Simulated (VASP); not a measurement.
Input of a VASP 6.6.1 run:

File INCAR:

```
SYSTEM = SnPtSe2S2
PREC = Accurate
ENCUT = 400
EDIFF = 1E-6
ISMEAR = 0
SIGMA = 0.04
LREAL = .False.
LASPH = .True.
NELM = 120
ALGO = Normal
ISIF = 2
LWAVE = .False.
LCHARG = .False.
LDIPOL = .True.
IDIPOL = 3
DIPOL = 0.5 0.5 0.504
GGA = CA
NBANDS = 33
GGA_COMPAT = .False.
NELMDL = -8
```

File KPOINTS:

```
regular mesh
0
Gamma
  12 12 1
  0 0 0
```

Contents of POSCAR:

```
SnPtSe2S2
1.0
    3.6447697552      0.0000000000      0.0000000000
   -1.8223848776      3.1564631989      0.0000000000
    0.0000000000      0.0000000000     23.5800000000
S Sn Se Pt
2 1 2 1
Direct
    0.3333333333      0.6666666667      0.3243040177
    0.6666666667      0.3333333333      0.4484505091
    0.0000000000      0.0000000000      0.3860148704
    0.0000000000      0.0000000000      0.5654957924
    0.3333333333      0.6666666667      0.6764572226
    0.6666666667      0.3333333333      0.6209060864
```

Potentials or basis: VASP PAW LDA potentials, release 64 (S, Sn_d, Se, Pt).

Run with:

```console
$ cat potpaw_LDA.64/S/POTCAR potpaw_LDA.64/Sn_d/POTCAR potpaw_LDA.64/Se/POTCAR potpaw_LDA.64/Pt/POTCAR > POTCAR
$ mpirun -np 1 vasp_std > vasp.out
```

Question: What does it give for the band gap on the k mesh?

Answer: 0.40 eV (least direct gap 1.53 eV).

Question: Estimate the largest force.

Answer: 0.055 eV/Å.

Forces in eV/Å, atoms in the order of the input:
```
S    0.000  0.000 -0.008
S    0.000  0.000  0.002
Sn   0.000  0.000  0.002
Se   0.000  0.000 -0.055
Se   0.000  0.000  0.055
Pt   0.000  0.000  0.003
```

Caveat: spin-orbit coupling is left out, which moves the levels of the heavy elements.

Timing: the LDA single point behind this (6 atoms in its input) took 2.7 min of wall time on one MPI rank of Intel Xeon (Emerald Rapids). The host was shared with other jobs, which can slow a run.
